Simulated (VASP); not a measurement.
# AlNi (Pm-3m) in VASP: vibrations by perturbation theory with PBE

Aim: the vibrations by perturbation theory of AlNi with PBE.

All numbers are computed with VASP 6.6.1; they aren't measurements. Logs are shortened: lines on timing, memory, paths and dates and some standing lists are left out, and cuts for length are marked.

**1. The cell of the first run**

It takes space group Pm-3m (No. 221, cubic). Conventional cell: a = 2.894 Å, b = 2.894 Å, c = 2.894 Å, α = 90.00°, β = 90.00°, γ = 90.00°. Al (site symmetry m-3m) has 8 Ni at 2.51 Å and 6 Al at 2.89 Å within 3.3 Å. Ni (site symmetry m-3m) has 8 Al at 2.51 Å and 6 Ni at 2.89 Å within 3.3 Å.

**2. Vibrations by perturbation theory, PBE**

File INCAR:

```
SYSTEM = AlNi
ALGO     = Normal         ! electronic algorithm
EDIFF    = 1E-8           ! SCF threshold, eV
ENCUT    = 520            ! plane-wave cutoff, eV
GGA      = PE             ! functional
IBRION   = 8              ! ionic algorithm
ISIF     = 2              ! what is computed and relaxed
ISMEAR   = -1             ! smearing method
LASPH    = .True.         ! aspherical terms in the spheres
LCHARG   = .True.         ! write CHGCAR
LREAL    = .False.        ! projectors in reciprocal space
LWAVE    = .False.        ! write WAVECAR
NBANDS   = 14             ! bands
NELM     = 60             ! most SCF steps
NSW      = 1              ! ionic steps
PREC     = Accurate       ! precision mode
SIGMA    = 0.15           ! smearing width, eV
```

File KPOINTS:

```
k-points
0
Gamma
  16 16 16
  0 0 0
```

File POSCAR:

```
AlNi
1.0
    2.0464944542     -2.0464944542      0.0000000000
    2.0464944542      2.0464944542      0.0000000000
    0.0000000000      0.0000000000      2.8942325643
Al Ni
1 1
Direct
    0.0000000000      0.0000000000      0.0000000000
    0.5000000000      0.5000000000      0.5000000000
```

Potentials or basis: VASP PAW PBE potentials, release 64 (Al, Ni).

On the command line:

```console
> cat potpaw_PBE.64/Al/POTCAR potpaw_PBE.64/Ni/POTCAR > POTCAR
> mpirun -np 1 vasp_std > vasp.out
```

OUTCAR:

```text
SYSTEM = AlNi
   EDIFF = 1E-8
   ENCUT = 520
   GGA = PE
   IBRION = 8
   ISIF = 2
   ISMEAR = -1
   LASPH = .True.
   LREAL = .False.
   NELM = 60
   NSW = 1
   PREC = Accurate

 ion  position               nearest neighbor table
   1  0.000  0.000  0.000-   2 2.51   2 2.51   2 2.51   2 2.51   2 2.51   2 2.51   2 2.51   2 2.51

   2  0.500  0.500  0.500-   1 2.51   1 2.51   1 2.51   1 2.51   1 2.51   1 2.51   1 2.51   1 2.51

  LATTYP: Found a simple tetragonal cell.
 ALAT       =     2.8941802125
 C/A-ratio  =     1.0000180887

  Lattice vectors:

 A1 = (   2.0464944542,  -2.0464944542,   0.0000000000)
 A2 = (   2.0464944542,   2.0464944542,   0.0000000000)
 A3 = (   0.0000000000,   0.0000000000,   2.8942325643)

Analysis of symmetry for initial positions (statically):
=====================================================================
 Subroutine PRICEL returns:
 Original cell was already a primitive cell.

 Routine SETGRP: Setting up the symmetry group for a
 simple tetragonal supercell.

 Subroutine GETGRP returns: Found 16 space group operations
 (whereof 16 operations were pure point group operations)
 out of a pool of 16 trial point group operations.

The static configuration has the point symmetry D_4h.

Analysis of symmetry for dynamics (positions and initial velocities):
=====================================================================
 Subroutine PRICEL returns:
 Original cell was already a primitive cell.

 Routine SETGRP: Setting up the symmetry group for a
 simple tetragonal supercell.

 Subroutine GETGRP returns: Found 16 space group operations
 (whereof 16 operations were pure point group operations)
 out of a pool of 16 trial point group operations.

The dynamic configuration has the point symmetry D_4h.

 Subroutine INISYM returns: Found 16 space group operations
 (whereof 16 operations are pure point group operations),
 and found     1 'primitive' translations

----------------------------------------------------------------------------------------

                                     Primitive cell

  volume of cell :      24.2429

  direct lattice vectors                    reciprocal lattice vectors
     2.046494454 -2.046494454  0.000000000     0.244320232 -0.244320232  0.000000000
     2.046494454  2.046494454  0.000000000     0.244320232  0.244320232  0.000000000
     0.000000000  0.000000000  2.894232564     0.000000000  0.000000000  0.345514736

  length of vectors
     2.894180212  2.894180212  2.894232564     0.345520986  0.345520986  0.345514736

  position of ions in fractional coordinates (direct lattice)
     0.000000000  0.000000000  0.000000000
     0.500000000  0.500000000  0.500000000

  ion indices of the primitive-cell ions
   primitive index   ion index
                 1           1
                 2           2

----------------------------------------------------------------------------------------

 KPOINTS: k-points

Automatic generation of k-mesh.
 Grid dimensions read from file:
 generate k-points for:   16   16   16

 Generating k-lattice:

  Cartesian coordinates                     Fractional coordinates (reciprocal lattice)
     0.015270015 -0.015270015  0.000000000     0.062500000  0.000000000  0.000000000
     0.015270015  0.015270015  0.000000000     0.000000000  0.062500000  0.000000000
     0.000000000  0.000000000  0.021594671     0.000000000  0.000000000  0.062500000

  Length of vectors
     0.021595062  0.021595062  0.021594671

  Shift w.r.t. Gamma in fractional coordinates (k-lattice)
     0.000000000  0.000000000  0.000000000

 Subroutine IBZKPT returns following result:
 ===========================================

 Found    405 irreducible k-points:

 Following reciprocal coordinates:
            Coordinates               Weight
  0.000000  0.000000  0.000000      1.000000
  0.062500  0.000000  0.000000      4.000000
  0.125000  0.000000  0.000000      4.000000
  0.187500  0.000000  0.000000      4.000000
  0.250000  0.000000  0.000000      4.000000
  0.312500  0.000000  0.000000      4.000000
[... 16 lines left out ...]
  0.437500  0.125000  0.000000      8.000000
  0.500000  0.125000  0.000000      4.000000
[... 27 lines left out ...]
   POTIM  = 0.5000    time-step for ionic-motion
   TEBEG  =    0.0;   TEEND  =   0.0 temperature during run
   PSTRESS=    0.0 pullay stress
   NELECT =      13.0000    total number of electrons
   NUPDOWN=      -1.0000    fix difference up-down
   EMIN   =  10.00;   EMAX   =-10.00  energy-range for DOS
   EFERMI =   0.00;   METHOD = LEGACY
   ISMEAR =    -1;   SIGMA  =   0.15  broadening in eV -4-tet -1-fermi 0-gaus
   EFERMI_NEDOS =   21; number of points for ismear=-14 and -15
   IALGO  =     38    algorithm
   IMIX   =      4    mixing-type and parameters
     AMIX     =   0.40;   BMIX     =  1.00
     AMIX_MAG =   1.60;   BMIX_MAG =  1.00
  volume/ion in A,a.u.               =      12.12        81.80
  Fermi-wavevector in a.u.,A,eV,Ry     =   1.330029  2.513390 24.068393  1.768977
  Thomas-Fermi vector in A             =   2.459147
   LORBIT       =      0    0 simple, 1 ext, 2 COOP (PROOUT), +10 PAW based schemes
   GGA     = PE    functional components
   LHFCALC =     F    Hartree Fock is set to
   AEXX    =    0.0000 exact exchange contribution
   IVDW    =     0    specifies the selected vdW correction
   LEPSILON=     F    determine dielectric tensor
   LRPA    =     F    only Hartree local field effects (RPA)
 non-spin polarized calculation
  energy-cutoff  :      520.00
  volume of cell :       24.24
 maximum number of plane-waves:       672
 NGX is ok and might be reduce to    24

--------------------------------------- Ionic step        1  -------------------------------------------

 number of electron      13.0000013 magnetization

 Free energy of the ion-electron system (eV)
  ---------------------------------------------------
  ext. energy  EPLUGINS =         0.00000000
  ---------------------------------------------------
  free energy    TOTEN  =       -10.57024861 eV

  energy without entropy =      -10.50601507  energy(sigma->0) =      -10.53813184

 E-fermi :   9.8668     XC(G=0): -11.9832

 val. band max:        9.8587412112   @ k =   0.4375   0.4375   0.2500
 cond. band min:       9.8748079675   @ k =   0.4375   0.3125   0.5000
 fundamental gap:      0.0160667563
 Fermi energy:         9.8668213331

 k-point     1 :       0.0000    0.0000    0.0000
  band No.  band energies     occupation
      1      -1.1917      2.00000
      2       6.6740      2.00000
      3       6.6740      2.00000
      4       8.3194      1.99993
      5       8.3194      1.99993
      6       8.3194      1.99993
      7      15.2879      0.00000
      8      15.2886      0.00000
      9      15.2886      0.00000
     10      17.9243      0.00000
     11      17.9245      0.00000
     12      23.3427      0.00000
     13      30.6147      0.00000
     14      30.6149      0.00000
[... 377 lines left out ...]
      1       3.1539      2.00000
      2       3.4260      2.00000
      3       7.1942      2.00000
      4       7.5635      2.00000
      5       7.6547      2.00000
      6       8.3083      1.99994
      7       9.1892      1.97841
      8      16.7276      0.00000
      9      17.6989      0.00000
     10      20.2309      0.00000
     11      20.7132      0.00000
     12      20.9760      0.00000
     13      25.0731      0.00000
     14      25.6668      0.00000

 [... further k-points ...]

------------------------ aborting loop because EDIFF is reached ----------------------------------------

  FORCE on cell =-STRESS in cart. coord.  units (eV):
  Direction    XX          YY          ZZ          XY          YZ          ZX
  --------------------------------------------------------------------------------------
  -------------------------------------------------------------------------------------
  Total        0.0000626      0.0000626     -0.0001218      0.0000000      0.0000000     -0.0000000
  in kB        0.0041368      0.0041368     -0.0080482      0.0000000      0.0000000     -0.0000000
  external PRESSURE =       0.0000751 kB  Pullay stress =       0.0000000 kB

 VOLUME and BASIS-vectors are now :
 -----------------------------------------------------------------------------
  energy-cutoff  :      520.00
  volume of cell :       24.24
      direct lattice vectors                 reciprocal lattice vectors
     2.046494454 -2.046494454  0.000000000     0.244320232 -0.244320232  0.000000000
     2.046494454  2.046494454  0.000000000     0.244320232  0.244320232  0.000000000
     0.000000000  0.000000000  2.894232564     0.000000000  0.000000000  0.345514736

 POSITION                                       TOTAL-FORCE (eV/Angst)
 -----------------------------------------------------------------------------------
      0.00000      0.00000      0.00000         0.000000      0.000000      0.000000
      2.04649      0.00000      1.44712         0.000000      0.000000      0.000000
 -----------------------------------------------------------------------------------
    total drift:                                0.000000     -0.000000     -0.000000

  FREE ENERGIE OF THE ION-ELECTRON SYSTEM (eV)
  ---------------------------------------------------
  free  energy   TOTEN  =       -10.5702486090 eV

  energy  without entropy=      -10.5060150726  energy(sigma->0) =      -10.53813184

[... ionic steps 2 to 3 ...]

--------------------------------------- Ionic step        4  -------------------------------------------

------------------------ aborting loop because EDIFF is reached ----------------------------------------
[... 11 lines left out ...]
[... ionic steps 8 to 8 ...]

--------------------------------------- Ionic step        9  -------------------------------------------

 Free energy of the ion-electron system (eV)
  ---------------------------------------------------
  ---------------------------------------------------
  free energy    TOTEN  =        -0.18490035 eV

  energy without entropy =       -0.18490032

------------------------ aborting loop because EDIFF is reached ----------------------------------------

 INTERNAL STRAIN TENSOR  FOR ION    2  DIRECTION 3   (eV/Angst):
 -----------------------------------------------------------------------------
     0.00907  0.00000  0.00000
     0.00000  0.00907 -0.00000
     0.00000 -0.00000  0.03123

 INTERNAL STRAIN TENSOR FOR ION    2 for displacements in x,y,z  (eV/Angst):
          X           Y           Z          XY          YZ          ZX
  --------------------------------------------------------------------------------
  x     0.00000     0.00000     0.00000     0.00000     0.00000     0.00000
  y     0.00000     0.00000     0.00000     0.00000     0.00000     0.00000
  z     0.00000     0.00000     0.00000     0.00000     0.00000     0.00000

 SECOND DERIVATIVES (NOT SYMMETRIZED)
 ------------------------------------
               1X          1Y          1Z          2X          2Y          2Z
  1X    -5.678869    0.000000    0.000000    5.678869    0.000000    0.000000
  1Y     0.000000   -5.678869    0.000000    0.000000    5.678869    0.000000
  1Z     0.000000    0.000000   -5.678931    0.000000    0.000000    5.678931
  2X     5.694573    0.000000    0.000000   -5.694573    0.000000    0.000000
  2Y     0.000000    5.694573    0.000000    0.000000   -5.694573    0.000000
  2Z     0.000000    0.000000    5.694665    0.000000    0.000000   -5.694665

 Eigenvectors and eigenvalues of the dynamical matrix
 ----------------------------------------------------

   1 f  =    8.669206 THz    54.470230 2PiTHz  289.173599 cm-1    35.852941 meV
             X         Y         Z           dx          dy          dz
      0.000000  0.000000  0.000000     0.000000    0.000000    0.827324
      2.046494  0.000000  1.447116     0.000000    0.000000   -0.561725
[... 21 lines left out ...]
   6 f/i=    0.005573 THz     0.035018 2PiTHz    0.185904 cm-1     0.023049 meV
             X         Y         Z           dx          dy          dz
      0.000000  0.000000  0.000000     0.000000    0.000000   -0.561725
      2.046494  0.000000  1.447116     0.000000    0.000000   -0.827324

--------------------------------------------------------------------------------------------------------

 ELASTIC MODULI CONTR FROM IONIC RELAXATION (kBar)
 Direction    XX          YY          ZZ          XY          YZ          ZX
 --------------------------------------------------------------------------------
 XX           0.0000      0.0000      0.0000      0.0000      0.0000      0.0000
 YY           0.0000      0.0000      0.0000      0.0000      0.0000      0.0000
 ZZ           0.0000      0.0000      0.0000      0.0000      0.0000      0.0000
 XY           0.0000      0.0000      0.0000      0.0000      0.0000      0.0000
 YZ           0.0000      0.0000      0.0000      0.0000      0.0000      0.0000
 ZX           0.0000      0.0000      0.0000      0.0000      0.0000      0.0000
 --------------------------------------------------------------------------------
```

It took 13 min on 1 thread of AMD EPYC 7R13, shared host; peak memory 0.57 GiB.

Results:

| Property | Result |
| --- | --- |
| Highest phonon frequency at Γ | 289 cm⁻¹ |

Phonon frequencies in cm⁻¹ (negative: imaginary):
```csv
q point,frequencies
"(0.000, 0.000, 0.000)",0 0 0 289 289 289
```
